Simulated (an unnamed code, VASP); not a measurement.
**Two plane-wave programs on TaN**

The input POSCAR:

```
TaN
1.0
    2.9379988584      0.0000000000      0.0000000000
   -1.4689994292      2.5443816477      0.0000000000
    0.0000000000      0.0000000000      2.8830000000
Ta N
1 1
Direct
    0.3333333333      0.6666666667      0.5000000000
    0.0393022800      0.0786045600      0.0000000000
```

File INCAR.step1:

```
ALGO = Normal ; EDIFF = 1E-4
ENCUT = 520 ; GGA = PE
ISMEAR = 0 ; LASPH = T
LCHARG = F ; LREAL = F
LWAVE = T ; NBANDS = 15
NELM = 60 ; PREC = Accurate
SIGMA = 0.15
```

INCAR.step2

```
ALGO = Normal ; EDIFF = 1E-6
ENCUT = 520 ; ISIF = 2
ISMEAR = 0 ; ISTART = 1
LASPH = T ; LCHARG = T
LELF = T ; LMIXTAU = T
LREAL = F ; LVHAR = T
LWAVE = F ; METAGGA = R2SCAN
NBANDS = 15 ; NELM = 60
PREC = Accurate ; SIGMA = 0.15
```

Contents of KPOINTS:

```
k-points
0
Gamma
  18 18 16
```

Input for the unnamed code:

```yaml
crystal:
  lattice:
    - [2.9379988584, 0.0, 0.0]
    - [-1.4689994292, 2.5443816477, 0.0]
    - [0.0, 0.0, 2.883]
  atoms:
    - { symbol: Ta, position: [0.3333333333, 0.6666666667, 0.5] }
    - { symbol: "N", position: [0.03930228, 0.07860456, 0.0] }
basis:
  ecutwfc: 500
kpoints:
  mp_grid: { grid: [18, 18, 16] }
hamiltonian:
  xc: r2scan
scf:
  occupations: { method: gaussian, width: 0.15 }
output:
  forces: true
  stress: true
  eigenvalues: true
```

Alike in both runs: task single point; functional r2SCAN; k mesh 18 × 18 × 16; occupations gaussian, width 0.15 eV; no spin polarisation.

```csv
,VASP,unnamed code
version,VASP 6.6.1,unnamed code
potentials or method,"VASP PAW PBE potentials, release 64 (Ta_pv, N)","scalar-relativistic, plane waves, PAW"
plane-wave cutoff (eV),520,500
valence electrons in the cell,16,18
```

The unnamed code gave:

| Item | Value |
| --- | --- |
| gap on the k mesh at the Fermi level (eV) | none |
| pressure (GPa) | 6.0 |
| traceless stress, the component that is largest in VASP (GPa) | -6.02 |
| rms of the force components (eV/Å) | 1.679 |

What did VASP give for the same quantities?

gap on the k mesh at the Fermi level (eV): none; pressure (GPa): 7.7; traceless stress, the component that is largest in VASP (GPa): -6.36; rms of the force components (eV/Å): 1.692.

VASP's potentials were made for PBE, not for r2SCAN. Atom by atom the forces differ by 0.013 eV/Å (rms over components). A gap of «none» marks a metal or a gap that the smearing closes. The functional is the same, so the differences come from potentials, cutoffs and numerics. VASP's potentials hold 16 valence electrons a cell and the unnamed code's 18, so a difference there can come from the potentials and not from the codes.

Spin-orbit coupling is off throughout.

How long it took:

|  | unnamed code | VASP |
| --- | --- | --- |
| wall time | 18 s | not given |
| run on | 1 thread | 1 core |
| processor | AMD EPYC 9R45 (Zen 5) | Intel Xeon Platinum 8488C (Sapphire Rapids) |
| launch command | `dft run input.yaml --threads 1 --pin off --max-ram 2560MiB --backend cpu --events-out ev --progress --plain --runs-dir out` | `mpirun -np 1 vasp_std > vasp.out` |

Each run was timed once on a host shared with other jobs, which can slow it. A time includes anything else that the run computed. The unnamed code was a development build.
